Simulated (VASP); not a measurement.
# Ga: relaxation of cell and atoms with PBE

The system is Ga.

```
Ga
1.0
     2.76603    0.00000    0.00000
     0.00000    2.76603    0.00000
     0.00000    0.00000    2.76603
Ga
1
Cartesian
  0.0000 0.0000 0.0000
```

This isn't the form of Ga at room conditions, which is orthorhombic.

* Program: VASP 6.6.1
* Task: relaxation of cell and atoms
* Functional: PBE
* Potentials or basis: VASP PAW PBE potentials, release 64 (Ga_d)
* Cutoff: 500 eV
* k mesh: 11 × 11 × 11
* Occupations: fermi-dirac, width 0.1 eV
* Spin: no spin polarisation
* Dipole correction: no
* Further INCAR settings: ALGO = Normal; EDIFF = 1e-07; IBRION = 2; EDIFFG = -0.01; NSW = 80; ISIF = 3

The relaxed volume is 20.22 Å³/atom and the relaxed cell is a = 2.724 Å, b = 2.724 Å, c = 2.724 Å, α = 90.00°, β = 90.00°, γ = 90.00°. The space group after relaxing (to 0.1 Å) is Pm-3m (No. 221). The energy gained by relaxing is 5.3 meV/atom, the ionic steps are 4 and the pressure after relaxing is 0.0 GPa. The band gap on the k mesh is zero (an odd number of electrons rules out a gap without spin polarisation).

The path:
| step | energy change (eV) | largest force (eV/Å) | pressure (GPa) | volume (Å³) |
| --- | --- | --- | --- | --- |
| 1 | 0.0000 | 0.0000 | -1.74 | 21.16 |
| 2 | -0.0049 | 0.0000 | -0.54 | 20.47 |
| 3 | -0.0052 | 0.0000 | 0.15 | 20.15 |
| 4 | -0.0053 | 0.0000 | -0.05 | 20.22 |

Final structure:
```
Ga
1.0
     2.72441    0.00000    0.00000
     0.00000    2.72441    0.00000
     0.00000    0.00000    2.72441
Ga
1
Direct
  0.00000 0.00000 0.00000
```

Levels at points of the mesh, in eV from the Fermi level:
```csv
k point,band 2,band 3,band 4,band 5,band 6,band 7,band 8,band 9,band 10
"(0.00, 0.00, 0.00)",-15.10,-14.60,-14.60,-14.60,-10.51,8.89,8.89,8.89,11.82
```

Run time: 18 s on 1 thread of Intel Xeon 8481C (shared host), peak memory 0.13 GiB.
